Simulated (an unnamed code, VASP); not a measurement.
# One calculation of Ir, two programs

```
Ir
1.0
     0.00000    1.92010    1.92010
     1.92010    0.00000    1.92010
     1.92010    1.92010    0.00000
Ir
1
Direct
  0.00000 0.00000 0.00000
```

Alike in both runs: functional PBE; dispersion D3(BJ); k mesh 18 × 18 × 18; occupations gaussian, width 0.1 eV; no spin polarisation.

The unnamed code relaxed the structure, and its values are those at the end. VASP's run is a single point on that final structure, the one shown.

|  | VASP | unnamed code |
| --- | --- | --- |
| version | VASP 6.6.1 | unnamed code |
| potentials or method | VASP PAW PBE potentials, release 64 (Ir) | scalar-relativistic, plane waves, PAW |
| plane-wave cutoff (eV) | 500 | 420 |
| valence electrons in the cell | 9 | 17 |

|  | VASP | unnamed code | unnamed code less VASP |
| --- | --- | --- | --- |
| gap on the k mesh at the Fermi level (eV) | none | none | - |
| pressure (GPa) | 0.7 | 0.0 | -0.67 |

A gap of «none» marks a metal or a gap that the smearing closes. VASP's potentials hold 9 valence electrons a cell and the unnamed code's 17, so a difference there can come from the potentials and not from the codes.

Neither program's run includes spin-orbit coupling.

Time and hardware:

- unnamed code: 6.2 s of wall time on 2 threads of an Intel Xeon at 2.3 GHz, started by `dft run input.yaml --threads 2 --pin off --max-ram 6144MiB --backend cpu --events-out ev --progress --plain --runs-dir out`.

Each time is that of a single run on a host shared with other jobs, which can slow it. The unnamed code's time covers its whole relaxation, of 5 steps. The unnamed code was a development build.
